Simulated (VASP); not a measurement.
CdTe, 2 atoms in the cell. Symmetry: R3m, No. 160, trigonal system. The conventional cell has a = 4.636 Å, b = 4.636 Å, c = 11.356 Å, α = 90.00°, β = 90.00°, γ = 120.00°. Te (site symmetry 3m) has 4 Cd at 2.82 to 2.85 Å within 3.7 Å. Within 3.7 Å of Cd (site symmetry 3m) lie 4 Te at 2.82 to 2.85 Å. 

- Program: VASP 6.6.1
- Task: single point
- Functional: PBE
- Potentials or basis: VASP PAW PBE potentials, release 64 (Te, Cd)
- Cutoff: 500 eV
- k mesh: 6 × 6 × 6, shifted
- Occupations: fermi-dirac, width 0.01 eV
- Spin: no spin polarisation
- Dipole correction: no
- Further INCAR settings: ALGO = Normal; EDIFF = 1e-06; NBANDS = 16

Potentials or basis: VASP PAW PBE potentials, release 64 (Te, Cd).

The run is started by

```sh
$ cat potpaw_PBE.64/Te/POTCAR potpaw_PBE.64/Cd/POTCAR > POTCAR
$ mpirun -np 1 vasp_std > vasp.out
```

Hardware: 1 thread of Intel Xeon 8259CL, with other jobs on the host.

How long does it take, and how much memory?

Wall time 86 s on 1 thread of Intel Xeon 8259CL (shared host), peak memory 0.27 GiB. Counts: scf iterations 12, k points 91.
